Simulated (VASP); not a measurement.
# SnSeS in VASP: a series of runs

Runs on SnSeS. Level: PBE+D3(BJ). Tasks: single point.

Everything below comes from runs of VASP 6.6.1. Logs are shortened: lines on timing, memory, paths and dates and some standing lists are left out, and cuts for length are marked.

### Step 1. The cell of the first run

The cell holds a slab with vacuum, 3 atoms: a = 3.744 Å, b = 3.744 Å, c = 21.085 Å, α = 90.00°, β = 90.00°, γ = 120.00°.

### Step 2. Single point, PBE+D3(BJ)

Input file INCAR:

```
SYSTEM = SnSeS
PREC = Accurate
ENCUT = 400
EDIFF = 1E-6
ISMEAR = 0
SIGMA = 0.05
LREAL = .FALSE.
LASPH = .TRUE.
NELM = 120
ALGO = Normal
ISIF = 2
LWAVE = .FALSE.
LCHARG = .FALSE.
LDIPOL = .TRUE.
IDIPOL = 3
DIPOL = 0.5 0.5 0.501
GGA = PE
IVDW = 12
NBANDS = 20
GGA_COMPAT = .FALSE.
NELMDL = -8
```

Input file KPOINTS:

```
Automatic mesh
0
G
  9 9 1
  0 0 0
```

Input file POSCAR:

```
SnSeS
1.0
    3.7443705272      0.0000000000      0.0000000000
   -1.8721852636      3.2427199977      0.0000000000
    0.0000000000      0.0000000000     21.0852874116
Sn S Se
1 1 1
Direct
    0.0000000000      0.0000000000      0.5037276394
    0.3333333333      0.6666666667      0.5731620905
    0.6666666667      0.3333333333      0.4268379095
```

Potentials or basis: VASP PAW PBE potentials, release 64 (Sn_d, S, Se).

Command:

```sh
> cat potpaw_PBE.64/Sn_d/POTCAR potpaw_PBE.64/S/POTCAR potpaw_PBE.64/Se/POTCAR > POTCAR
> mpirun -np 1 vasp_std > vasp.out
```

OUTCAR:

```text
SYSTEM = SnSeS
   PREC = Accurate
   ENCUT = 400
   EDIFF = 1E-6
   ISMEAR = 0
   LREAL = .FALSE.
   LASPH = .TRUE.
   NELM = 120
   ISIF = 2
   GGA = PE
   IVDW = 12
   NELMDL = -8
 IVDW          = 12

 ion  position               nearest neighbor table
   1  0.000  0.000  0.504-   2 2.61   2 2.61   2 2.61   3 2.70   3 2.70   3 2.70
   2  0.333  0.667  0.573-   1 2.61   1 2.61   1 2.61
   3  0.667  0.333  0.427-   1 2.70   1 2.70   1 2.70

  LATTYP: Found a hexagonal cell.
 ALAT       =     3.7443705272
 C/A-ratio  =     5.6311968216

  Lattice vectors:

 A1 = (   3.7443705272,   0.0000000000,   0.0000000000)
 A2 = (  -1.8721852636,   3.2427199977,   0.0000000000)
 A3 = (   0.0000000000,   0.0000000000,  21.0852874116)

Analysis of symmetry for initial positions (statically):
=====================================================================
 Subroutine PRICEL returns:
 Original cell was already a primitive cell.

 Routine SETGRP: Setting up the symmetry group for a
 hexagonal supercell.

 Subroutine GETGRP returns: Found  6 space group operations
 (whereof  6 operations were pure point group operations)
 out of a pool of 24 trial point group operations.

The static configuration has the point symmetry C_3v.

Analysis of symmetry for dynamics (positions and initial velocities):
=====================================================================
 Subroutine PRICEL returns:
 Original cell was already a primitive cell.

 Routine SETGRP: Setting up the symmetry group for a
 hexagonal supercell.

 Subroutine GETGRP returns: Found  6 space group operations
 (whereof  6 operations were pure point group operations)
 out of a pool of 24 trial point group operations.

The dynamic configuration has the point symmetry C_3v.

 Subroutine INISYM returns: Found  6 space group operations
 (whereof  6 operations are pure point group operations),
 and found     1 'primitive' translations

----------------------------------------------------------------------------------------

                                     Primitive cell

  volume of cell :     256.0164

  direct lattice vectors                    reciprocal lattice vectors
     3.744370527  0.000000000  0.000000000     0.267067587  0.154191543  0.000000000
    -1.872185264  3.242719998  0.000000000     0.000000000  0.308383086  0.000000000
     0.000000000  0.000000000 21.085287412     0.000000000  0.000000000  0.047426434

  length of vectors
     3.744370527  3.744370527 21.085287412     0.308383086  0.308383086  0.047426434

  position of ions in fractional coordinates (direct lattice)
     0.000000000  0.000000000  0.503727639
     0.333333333  0.666666667  0.573162090
     0.666666667  0.333333333  0.426837910

  ion indices of the primitive-cell ions
   primitive index   ion index
                 1           1
                 2           2
                 3           3

----------------------------------------------------------------------------------------

 KPOINTS: Automatic mesh

Automatic generation of k-mesh.
 Grid dimensions read from file:
 generate k-points for:    9    9    1

 Generating k-lattice:

  Cartesian coordinates                     Fractional coordinates (reciprocal lattice)
     0.029674176  0.017132394  0.000000000     0.111111111 -0.000000000  0.000000000
     0.000000000  0.034264787  0.000000000     0.000000000  0.111111111  0.000000000
     0.000000000  0.000000000  0.047426434     0.000000000  0.000000000  1.000000000

  Length of vectors
     0.034264787  0.034264787  0.047426434

  Shift w.r.t. Gamma in fractional coordinates (k-lattice)
     0.000000000  0.000000000  0.000000000

 Subroutine IBZKPT returns following result:
 ===========================================

 Found     12 irreducible k-points:

 Following reciprocal coordinates:
            Coordinates               Weight
  0.000000  0.000000  0.000000      1.000000
  0.111111  0.000000  0.000000      6.000000
  0.222222  0.000000  0.000000      6.000000
  0.333333  0.000000  0.000000      6.000000
  0.444444  0.000000  0.000000      6.000000
  0.111111  0.111111  0.000000      6.000000
  0.222222  0.111111  0.000000     12.000000
  0.333333  0.111111  0.000000     12.000000
  0.444444  0.111111  0.000000      6.000000
  0.222222  0.222222  0.000000      6.000000
  0.333333  0.222222  0.000000     12.000000
  0.333333  0.333333  0.000000      2.000000
   k-points           NKPTS =     12   k-points in BZ     NKDIM =     12   number of bands    NBANDS=     20
   number of dos      NEDOS =    301   number of ions     NIONS =      3
   total plane-waves  NPLWV =  80640
   dimension x,y,z NGX =    24 NGY =   24 NGZ =  140
   dimension x,y,z NGXF=    48 NGYF=   48 NGZF=  280
   ions per type =               1   1   1
   NGX,Y,Z   is equivalent  to a cutoff of  10.66, 10.66, 11.04 a.u.
   NGXF,Y,Z  is equivalent  to a cutoff of  21.31, 21.31, 22.08 a.u.
 SYSTEM =  SnSeS
   PREC   = accura    normal or accurate (medium, high low for compatibility)
   ISTART =      0    job   : 0-new  1-cont  2-samecut
   ICHARG =      2    charge: 1-file 2-atom 10-const
   ISPIN  =      1    spin polarized calculation?
   LNONCOLLINEAR =      F non collinear calculations
   LSORBIT =      F    spin-orbit coupling
   LASPH  =      T    aspherical Exc in radial PAW
   ENCUT  =  400.0 eV  29.40 Ry    5.42 a.u.   6.11  6.11 34.38*2*pi/ulx,y,z
   NELM   =    120;   NELMIN=  2; NELMDL= -8     # of ELM steps
   EDIFF  = 0.1E-05   stopping-criterion for ELM
   LREAL  =      F    real-space projection
   EDIFFG = 0.1E-04   stopping-criterion for IOM
   NSW    =      0    number of steps for IOM
   IBRION =     -1    ionic relax: 0-MD 1-quasi-New 2-CG
   NFREE  =      0    steps in history (QN), initial steepest desc. (CG)
   ISIF   =      2    stress and relaxation
   ISYM   =      2    0-nonsym 1-usesym 2-fastsym
   POTIM  = 0.5000    time-step for ionic-motion
   TEBEG  =    0.0;   TEEND  =   0.0 temperature during run
   PSTRESS=    0.0 pullay stress
   NELECT =      26.0000    total number of electrons
   NUPDOWN=      -1.0000    fix difference up-down
   EMIN   =  10.00;   EMAX   =-10.00  energy-range for DOS
   EFERMI =   0.00;   METHOD = LEGACY
   ISMEAR =     0;   SIGMA  =   0.05  broadening in eV -4-tet -1-fermi 0-gaus
   EFERMI_NEDOS =   21; number of points for ismear=-14 and -15
   IALGO  =     38    algorithm
   IMIX   =      4    mixing-type and parameters
     AMIX     =   0.40;   BMIX     =  1.00
     AMIX_MAG =   1.60;   BMIX_MAG =  1.00
  volume/ion in A,a.u.               =      85.34       575.89
  Fermi-wavevector in a.u.,A,eV,Ry     =   0.763795  1.443363  7.937400  0.583382
  Thomas-Fermi vector in A             =   1.863555
   LORBIT       =      0    0 simple, 1 ext, 2 COOP (PROOUT), +10 PAW based schemes
   GGA     = PE    functional components
   LHFCALC =     F    Hartree Fock is set to
   AEXX    =    0.0000 exact exchange contribution
   IVDW    =    12    specifies the selected vdW correction
   LEPSILON=     F    determine dielectric tensor
   LRPA    =     F    only Hartree local field effects (RPA)
 non-spin polarized calculation
 Gauss-broadening in eV      SIGMA  =   0.05
  energy-cutoff  :      400.00
  volume of cell :      256.02
 maximum number of plane-waves:      4704
   NGX = 13   NGY = 13   NGZ = 69

 number of electron      26.0000009 magnetization

 dipolmoment           0.000000      0.000000      0.021065 electrons x Angstroem

 Free energy of the ion-electron system (eV)
  ---------------------------------------------------
  ext. energy  EPLUGINS =         0.00000000
  ---------------------------------------------------
  free energy    TOTEN  =       -12.48843055 eV

  energy without entropy =      -12.48843055  energy(sigma->0) =      -12.48843055

 E-fermi :  -2.8461     XC(G=0):  -3.2111

 val. band max:       -3.1203487928   @ k =   0.0000   0.0000   0.0000
 cond. band min:      -2.1364928996   @ k =   0.4444   0.0000   0.0000
 fundamental gap:      0.9838558933
 Fermi energy:        -2.8460566311

 k-point     1 :       0.0000    0.0000    0.0000
  band No.  band energies     occupation
      1     -24.3122      2.00000
      2     -24.3122      2.00000
      3     -24.2734      2.00000
      4     -24.2565      2.00000
      5     -24.2565      2.00000
      6     -16.7793      2.00000
[... 12 lines left out ...]
     19       2.7919      0.00000
     20       3.3204      0.00000

 k-point     2 :       0.1111    0.0000    0.0000
  band No.  band energies     occupation
      1     -24.3177      2.00000
      2     -24.3065      2.00000
      3     -24.2694      2.00000
      4     -24.2604      2.00000
      5     -24.2563      2.00000
      6     -16.6530      2.00000
[... 12 lines left out ...]
     19       2.9823      0.00000
     20       3.5542      0.00000

 k-point     3 :       0.2222    0.0000    0.0000
  band No.  band energies     occupation
      1     -24.3340      2.00000
      2     -24.2943      2.00000
      3     -24.2711      2.00000
      4     -24.2558      2.00000
      5     -24.2533      2.00000
      6     -16.2896      2.00000
[... 12 lines left out ...]
     19       3.5450      0.00000
     20       3.9860      0.00000

 k-point     4 :       0.3333    0.0000    0.0000
  band No.  band energies     occupation
      1     -24.3546      2.00000
      2     -24.2865      2.00000
      3     -24.2799      2.00000
      4     -24.2437      2.00000
      5     -24.2417      2.00000
      6     -15.7522      2.00000
[... 12 lines left out ...]
     19       3.9649      0.00000
     20       4.4633      0.00000

 k-point     5 :       0.4444    0.0000    0.0000
  band No.  band energies     occupation
      1     -24.3686      2.00000
      2     -24.2852      2.00000
      3     -24.2847      2.00000
      4     -24.2339      2.00000
      5     -24.2323      2.00000
      6     -15.2228      2.00000
[... 12 lines left out ...]
     19       5.0172      0.00000
     20       5.5281      0.00000

 k-point     6 :       0.1111    0.1111    0.0000
  band No.  band energies     occupation
      1     -24.3267      2.00000
      2     -24.3001      2.00000
      3     -24.2661      2.00000
      4     -24.2629      2.00000
      5     -24.2533      2.00000
      6     -16.4077      2.00000
[... 12 lines left out ...]
     19       3.3492      0.00000
     20       3.9507      0.00000

 k-point     7 :       0.2222    0.1111    0.0000
  band No.  band energies     occupation
      1     -24.3422      2.00000
      2     -24.2937      2.00000
      3     -24.2734      2.00000
      4     -24.2561      2.00000
      5     -24.2417      2.00000
      6     -15.9527      2.00000
[... 12 lines left out ...]
     19       3.8844      0.00000
     20       4.2196      0.00000

 k-point     8 :       0.3333    0.1111    0.0000
  band No.  band energies     occupation
      1     -24.3575      2.00000
      2     -24.2913      2.00000
      3     -24.2795      2.00000
      4     -24.2447      2.00000
      5     -24.2325      2.00000
      6     -15.3954      2.00000
[... 12 lines left out ...]
     19       4.5900      0.00000
     20       5.1041      0.00000

 k-point     9 :       0.4444    0.1111    0.0000
  band No.  band energies     occupation
      1     -24.3638      2.00000
      2     -24.2911      2.00000
      3     -24.2818      2.00000
      4     -24.2363      2.00000
      5     -24.2317      2.00000
      6     -15.0507      2.00000
[... 12 lines left out ...]
     19       5.6898      0.00000
     20       5.8169      0.00000

 k-point    10 :       0.2222    0.2222    0.0000
  band No.  band energies     occupation
      1     -24.3460      2.00000
      2     -24.3001      2.00000
      3     -24.2717      2.00000
      4     -24.2555      2.00000
      5     -24.2324      2.00000
      6     -15.4634      2.00000
[... 12 lines left out ...]
     19       4.3825      0.00000
     20       4.7425      0.00000

 k-point    11 :       0.3333    0.2222    0.0000
  band No.  band energies     occupation
      1     -24.3470      2.00000
      2     -24.3066      2.00000
      3     -24.2708      2.00000
      4     -24.2482      2.00000
      5     -24.2325      2.00000
      6     -14.9882      2.00000
[... 12 lines left out ...]
     19       5.3214      0.00000
     20       5.7171      0.00000

 k-point    12 :       0.3333    0.3333    0.0000
  band No.  band energies     occupation
      1     -24.3292      2.00000
      2     -24.3259      2.00000
      3     -24.2577      2.00000
      4     -24.2571      2.00000
      5     -24.2352      2.00000
      6     -14.7050      2.00000
[... 12 lines left out ...]
     19       5.4317      0.00000
     20       5.8217      0.00000

------------------------ aborting loop because EDIFF is reached ----------------------------------------

 vacuum level on the upper side and lower side of the slab       (xc-potential included)        -0.030        -0.350

 Edisp (eV)   -0.72759

 E8    (eV) :    -0.3297

  FORCE on cell =-STRESS in cart. coord.  units (eV):
  Direction    XX          YY          ZZ          XY          YZ          ZX
  --------------------------------------------------------------------------------------
  -------------------------------------------------------------------------------------
  Total      -0.01280    -0.01280    -0.02393     0.00000    -0.00000    -0.00000
  in kB      -0.08013    -0.08013    -0.14973     0.00000    -0.00000    -0.00000
  external pressure =       -0.10 kB  Pullay stress =        0.00 kB

 VOLUME and BASIS-vectors are now :
 -----------------------------------------------------------------------------
  energy-cutoff  :      400.00
  volume of cell :      256.02
      direct lattice vectors                 reciprocal lattice vectors
     3.744370527  0.000000000  0.000000000     0.267067587  0.154191543  0.000000000
    -1.872185264  3.242719998  0.000000000     0.000000000  0.308383086  0.000000000
     0.000000000  0.000000000 21.085287412     0.000000000  0.000000000  0.047426434

 POSITION                                       TOTAL-FORCE (eV/Angst)
 -----------------------------------------------------------------------------------
      0.00000      0.00000     10.62124        -0.000000      0.000000      0.013366
     -0.00000      2.16181     12.08529        -0.000000     -0.000000     -0.005323
      1.87219      1.08091      9.00000         0.000000     -0.000000     -0.008043
 -----------------------------------------------------------------------------------
    total drift:                               -0.000000     -0.000000     -0.000166

  FREE ENERGIE OF THE ION-ELECTRON SYSTEM (eV)
  ---------------------------------------------------
  free  energy   TOTEN  =       -13.2160156083 eV

  energy  without entropy=      -13.2160156083  energy(sigma->0) =      -13.21601561

 vacuum level on the upper side and lower side of the slab         3.004         2.684
```

Wall time 60 s (1 thread of Intel Xeon (Emerald Rapids), shared host); peak memory 0.3 GiB.

Results:

```
Free energy                : -13.2160 eV
Largest force              : 0.013 eV/Å
Band gap on the k mesh     : 0.98 eV (least direct gap 1.42 eV)
Dispersion energy per atom : -0.243 eV
```

Forces on the atoms (eV/Å):
```
Sn   0.000  0.000  0.013
S    0.000  0.000 -0.005
Se   0.000  0.000 -0.008
```

Caveat: spin-orbit coupling is left out, which moves the levels of the heavy elements.

### Step 3. Single point, PBE+D3(BJ)

This run uses another cell than the first one.

Input file INCAR:

```
SYSTEM = SnSeS
  PREC = Accurate
  ENCUT = 400
  EDIFF = 1E-6
  ISMEAR = 0
  SIGMA = 0.05
  LREAL = .False.
  LASPH = .True.
  NELM = 120
  ALGO = Normal
  ISIF = 2
  LWAVE = .False.
  LCHARG = .True.
  LDIPOL = .True.
  IDIPOL = 3
  DIPOL = 0.5 0.5 0.500
  GGA = PE
  IVDW = 12
  LELF = .True.
  LVHAR = .True.
  LVACPOTAV = .True.
  NBANDS = 20
  GGA_COMPAT = .False.
  NELMDL = -8
```

Input file KPOINTS:

```
regular mesh
0
Gamma
  12 12 1
  0 0 0
```

Input file POSCAR:

```
SnSeS
1.0
    3.4231934400      0.0000000000      0.0000000000
   -1.7115967200      2.9645724800      0.0000000000
    0.0000000000      0.0000000000     20.9034193151
Sn S Se
1 1 1
Direct
    0.0000000000      0.0000000000      0.5000000000
    0.3333333300      0.6666666700      0.5694484302
    0.6666666700      0.3333333300      0.4305515698
```

Potentials or basis: VASP PAW PBE potentials, release 64 (Sn_d, S, Se).

Command:

```sh
> cat potpaw_PBE.64/Sn_d/POTCAR potpaw_PBE.64/S/POTCAR potpaw_PBE.64/Se/POTCAR > POTCAR
> mpirun -np 1 vasp_std > vasp.out
```

Run time: 91 s. Hardware: 1 thread of Intel Xeon (Emerald Rapids), shared host; peak memory 0.3 GiB.

Results (log left out):

| Quantity | Value |
| --- | --- |
| Free energy | -11.9416 eV |
| Largest force | 4.422 eV/Å |
| Band gap on the k mesh | 1.35 eV (least direct gap 1.88 eV) |
| Dispersion energy per atom | -0.298 eV |

Forces in eV/Å, atoms in the order of the input:
```
Sn   0.000  0.000  2.452
S    0.000  0.000  1.969
Se   0.000  0.000 -4.422
```

Levels at points of the mesh, in eV from the valence-band top:
| k point | band 9 | band 10 | band 11 | band 12 | band 13 | band 14 | band 15 | band 16 | band 17 | band 18 |
| --- | --- | --- | --- | --- | --- | --- | --- | --- | --- | --- |
| (0.00, 0.00, 0.00) | -1.94 | -0.71 | -0.71 | -0.03 | -0.03 | 3.34 | 3.87 | 5.20 | 5.52 | 5.52 |
| (0.50, 0.00, 0.00) | -6.02 | -3.13 | -3.08 | -1.21 | -0.53 | 1.35 | 4.40 | 5.33 | 5.66 | 6.86 |

Caveat: spin-orbit coupling is left out, which moves the levels of the heavy elements.
